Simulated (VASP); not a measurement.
Here is a VASP 6.6.1 calculation.

INCAR

```
SYSTEM = WS2
PREC = Accurate
ENCUT = 520
EDIFF = 1E-6
ISMEAR = 0
SIGMA = 0.02
LREAL = .False.
LASPH = .True.
NELM = 60
ALGO = Normal
ISIF = 2
LWAVE = .False.
LCHARG = .False.
GGA = PS
NBANDS = 49
```

The input KPOINTS:

```
Automatic mesh
0
Gamma
  6 6 1
  0 0 0
```

POSCAR

```
WS2
1.0
    3.1892799466     -0.0245418244      0.0094448765
   -1.6158938167      2.7543110097     -0.0025461153
    0.0846645158      0.0225267146     28.5350036133
W S
3 6
Direct
    0.6849739743      0.3556432144      0.6623338414
    0.2963177032      0.6623619500      0.8830899239
    0.3399290225      0.6730352715      0.4374114061
    0.6327730888      0.2488294943      0.9405734841
    0.7096741604      0.3845132672      0.4920804753
    0.3861498754      0.6828011494      0.7121668778
    0.6191007761      0.3198080881      0.8310202070
    0.6804408431      0.3275026004      0.3819416202
    0.3668654855      0.7075846502      0.6078080724
```

Potentials or basis: VASP PAW PBE potentials, release 64 (W_sv, S).

Launch:

```bash
$ cat potpaw_PBE.64/W_sv/POTCAR potpaw_PBE.64/S/POTCAR > POTCAR
$ mpirun -np 1 vasp_std > vasp.out
```

**Question.** Estimate the band gap on the k mesh.

**Answer.** 0.76 eV (least direct gap 1.18 eV).

**Question.** What does it give for the largest force?

**Answer.** 3.527 eV/Å.

Forces in eV/Å, atoms in the order of the input:
```
W    1.865  0.262 -2.627
W    0.808 -2.313  1.716
W    1.048  0.824 -0.536
S   -0.914  1.938 -0.506
S   -0.710 -1.156  0.129
S   -1.776  0.307  3.032
S    0.114  0.376 -1.220
S   -0.337  0.333  0.420
S   -0.098 -0.571 -0.407
```

Caveat: there is no dipole correction, which matters where the two faces differ; the PAW data sets were made with another functional, which shifts forces and pressure a little; spin-orbit coupling is left out, which moves the levels of the heavy elements.

The PBEsol single point behind this (9 atoms in its input) needed 12 min of wall time on one MPI rank of Intel Xeon 8259CL. The host was shared, so the time is rough.
